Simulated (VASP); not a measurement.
Crystal: Hf4H3.

```
CELL_PARAMETERS angstrom
4.99571 0.00000 0.00000
0.00000 4.99571 0.00000
0.00000 0.00000 4.99571
ATOMIC_POSITIONS crystal
Hf 0.50000 0.00000 0.00000
Hf 0.00000 0.50000 0.00000
Hf 0.00000 0.00000 0.50000
Hf 0.00000 0.00000 0.00000
H 0.00000 0.50000 0.50000
H 0.50000 0.00000 0.50000
H 0.50000 0.50000 0.00000
```

The cell was generated, and may not be a known phase.

| Item | Value |
| --- | --- |
| Program | VASP 6.6.1 |
| Task | relaxation of cell and atoms |
| Functional | PBE |
| Potentials or basis | VASP PAW PBE potentials, release 64 (Hf_pv, H) |
| Cutoff | 500 eV |
| k mesh | 3 × 3 × 3 |
| Occupations | gaussian, width 0.2 eV |
| Spin | no spin polarisation |

At the start: pressure 5.7 GPa; volume 17.81 Å³/atom.

How do energy, volume and symmetry change on relaxing?

Over 3 steps the energy falls by 22.1 meV/atom and the volume is 19.13 Å³/atom (+7.4 %); space group Pm-3m (No. 221, to 0.1 Å) before and after.

Step by step:
| step | energy change (eV) | largest force (eV/Å) | pressure (GPa) | volume (Å³) |
| --- | --- | --- | --- | --- |
| 1 | 0.0000 | 0.0000 | 5.70 | 124.68 |
| 2 | -0.1449 | 0.0000 | -1.25 | 136.46 |
| 3 | -0.1549 | 0.0000 | 0.02 | 133.90 |

Final structure:
```cif
data_structure
_symmetry_space_group_name_H-M 'P 1'
_symmetry_Int_Tables_number 1
_cell_length_a 5.1159
_cell_length_b 5.1159
_cell_length_c 5.1159
_cell_angle_alpha 90.000
_cell_angle_beta 90.000
_cell_angle_gamma 90.000
_cell_volume 133.90
loop_
_atom_site_label
_atom_site_type_symbol
_atom_site_fract_x
_atom_site_fract_y
_atom_site_fract_z
_atom_site_occupancy
Hf1 Hf 0.50000 0.00000 0.00000 1
Hf2 Hf 0.00000 0.50000 0.00000 1
Hf3 Hf 0.00000 0.00000 0.50000 1
Hf4 Hf 0.00000 0.00000 0.00000 1
H1 H 0.00000 0.50000 0.50000 1
H2 H 0.50000 0.00000 0.50000 1
H3 H 0.50000 0.50000 0.00000 1
```

Caveat: the k points lie up to 0.41 Å⁻¹ apart in the final cell, too coarse for converged energies and pressures of a metal; an odd number of electrons without spin polarisation forces a metal; a magnetic or distorted state may lie lower.

Run time: the PBE cell relaxation behind this (7 atoms in its input) took 50 s of wall time on one MPI rank of Intel Xeon (Emerald Rapids). Launch command: `mpirun -np 1 vasp_std > vasp.out`. The host was shared with other jobs.
